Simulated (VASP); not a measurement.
Wanted: the native input for a VASP 6.6.1 run.

- Task: single point
- Functional: PBEsol
- Potentials or basis: VASP PAW PBE potentials, release 64 (Pa, S)
- Cutoff: 500 eV
- k mesh: 6 × 6 × 6
- Occupations: gaussian, width 0.05 eV
- Spin: collinear spin
- Starting moments: [0.45, 0.0] μB
- Dipole correction: no
- Further INCAR settings: ALGO = Normal; EDIFF = 1e-06; NBANDS = 20

The structure of PaS lies in POSCAR:

```
PaS
1.0
    0.0000000000      2.8365652727      2.8365652727
    2.8365652727      0.0000000000      2.8365652727
    2.8365652727      2.8365652727      0.0000000000
Pa S
1 1
Direct
    0.5000000000      0.5000000000      0.5000000000
    0.0000000000      0.0000000000      0.0000000000
```

These files were run (other wordings do the same):

INCAR

```
SYSTEM = PaS
ALGO     = Normal         ! electronic algorithm
EDIFF    = 1E-6           ! SCF threshold, eV
ENCUT    = 500            ! plane-wave cutoff, eV
GGA      = PS             ! functional
GGA_COMPAT= .False.      
ISIF     = 2              ! what is computed and relaxed
ISMEAR   = 0              ! smearing method
ISPIN    = 2              ! spin polarisation
LASPH    = .True.         ! aspherical terms in the spheres
LCHARG   = .False.        ! write CHGCAR
LMAXMIX  = 6              ! l up to which the mixer works
LORBIT   = 11             ! projections on sites
LREAL    = .False.        ! projectors in reciprocal space
LWAVE    = .False.        ! write WAVECAR
MAGMOM   = 0.45 0         ! initial moments
NBANDS   = 20             ! bands
NELM     = 200            ! most SCF steps
PREC     = Accurate       ! precision mode
SIGMA    = 0.05           ! smearing width, eV
```

KPOINTS

```
k-points
0
Gamma
  6 6 6
  0 0 0
```

Potentials or basis: VASP PAW PBE potentials, release 64 (Pa, S).

The run is started by

```bash
$ cat potpaw_PBE.64/Pa/POTCAR potpaw_PBE.64/S/POTCAR > POTCAR
$ mpirun -np 1 vasp_std > vasp.out
```

Results of the run:

- Pressure: -14.5 GPa
- Net moment: 0.49 μB per cell
- Site moments: Pa +0.41; S -0.01 μB
- Valence electrons inside the program's atomic spheres: Pa 10.56; S 3.69

Caveat: the cell stands under tension; a moment this small can come from the mesh or the smearing; the PAW data sets were made with another functional, which shifts forces and pressure a little.

Wall time 75 s on 1 thread of Intel Xeon 8259CL, with other jobs on the host, peak memory 0.21 GiB.
